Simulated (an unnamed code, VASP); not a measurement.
# TiAl: VASP beside the unnamed code

```xyz
2
Lattice="3.1286 0.0000 0.0000 0.0000 3.1286 0.0000 0.0000 0.0000 3.1286" Properties=species:S:1:pos:R:3 pbc="T T T"
Ti    0.0000    0.0000    0.0000
Al    1.5643    1.5643    1.5643
```

Alike in both runs: functional LDA; k mesh 10 × 10 × 10; occupations fermi-dirac, width 0.15 eV; no spin polarisation.

The unnamed code relaxed the structure, and its values are those at the end. VASP's run is a single point on that final structure, the one shown.

```csv
,VASP,unnamed code
version,VASP 6.6.1,unnamed code
potentials or method,"VASP PAW LDA potentials, release 64 (Ti_sv, Al), cutoff 520 eV","scalar-relativistic, plane waves, PAW"
valence electrons in the cell,15,15
```

|  | VASP | unnamed code | unnamed code less VASP |
| --- | --- | --- | --- |
| gap on the k mesh at the Fermi level (eV) | none | none | - |
| pressure (GPa) | 0.2 | 0.0 | -0.17 |

LDA's correlation is that of Perdew and Zunger in VASP and of Perdew and Wang (1992) in the unnamed code. A gap of «none» marks a metal or a gap that the smearing closes.

Cost of the runs:

|  | VASP | unnamed code |
| --- | --- | --- |
| wall time | not given | 0.93 s |
| run on | 1 core | 4 threads |
| processor | Intel Xeon 6975P-C (Granite Rapids) | AMD EPYC 9R45 (Zen 5) |
| launch command | `mpirun -np 1 vasp_std > vasp.out` | `dft run input.yaml --threads 4 --pin off --max-ram 10240MiB --backend cpu --events-out ev --progress --plain --runs-dir out` |

Each time is that of a single run on a host shared with other jobs, which can slow it. The unnamed code's time covers its whole relaxation, of 4 steps. The unnamed code was a development build. These times show the scale of the cost.
